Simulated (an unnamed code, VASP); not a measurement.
Two plane-wave programs on MgSe

The input INCAR:

```
PREC = Accurate ; ENCUT = 600
EDIFF = 1E-6 ; ISMEAR = 0
SIGMA = 0.1 ; LREAL = F
LASPH = T ; NELM = 120
ALGO = Normal ; ISIF = 2
LWAVE = F ; LCHARG = T
GGA = PS ; LELF = T
LVHAR = T ; NBANDS = 11
GGA_COMPAT = F
```

The input KPOINTS:

```
regular mesh
0
Gamma
  6 6 6
```

POSCAR

```
MgSe
1.0
    0.0000000000      2.9750000000      2.9750000000
    2.9750000000      0.0000000000      2.9750000000
    2.9750000000      2.9750000000      0.0000000000
Mg Se
1 1
Direct
    0.0000000000      0.0000000000      0.0000000000
    0.2500000000      0.2500000000      0.2500000000
```

Input for the unnamed code:

```yaml
crystal:
  lattice:
    - [0.0, 2.975, 2.975]
    - [2.975, 0.0, 2.975]
    - [2.975, 2.975, 0.0]
  atoms:
    - { symbol: Mg, position: [0.0, 0.0, 0.0] }
    - { symbol: Se, position: [0.25, 0.25, 0.25] }
basis:
  ecutwfc: 420
kpoints:
  mp_grid: { grid: [6, 6, 6] }
hamiltonian:
  xc: pbesol
  pseudopotentials: { kind: paw, paw: { folder: soft_1 } }
scf:
  occupations: { method: gaussian, width: 0.1 }
output:
  forces: true
  stress: true
  eigenvalues: true
```

Alike in both runs: task single point; functional PBEsol; k mesh 6 × 6 × 6; occupations gaussian, width 0.1 eV; no spin polarisation.

```csv
,VASP,unnamed code
version,VASP 6.6.1,unnamed code
potentials or method,"VASP PAW PBE potentials, release 64 (Mg, Se), cutoff 600 eV","scalar-relativistic, plane waves, PAW"
valence electrons in the cell,8,26
```

|  | VASP | unnamed code | unnamed code less VASP |
| --- | --- | --- | --- |
| gap on the k mesh at the Fermi level (eV) | 2.49 | 2.49 | -0.002 |
| least direct gap on the mesh (eV) | 2.49 | 2.49 | -0.002 |
| pressure (GPa) | -0.3 | -0.3 | 0.00 |

VASP's potentials were made for PBE, not for PBEsol, and the unnamed code warns of the same on its side. VASP's potentials hold 8 valence electrons a cell and the unnamed code's 26, so a difference there can come from the potentials and not from the codes.

Time and hardware:

- unnamed code: 0.71 s of wall time on 4 threads of an Intel Xeon Platinum 8259CL (Skylake/Cascade Lake), started by `dft run input.yaml --threads 4 --pin off --max-ram 12288MiB --backend cpu --events-out ev --progress --plain --runs-dir out`.

Each time is that of a single run on a host shared with other jobs, which can slow it. A time includes anything else that the run computed. The unnamed code was a development build. These times show the scale of the cost.
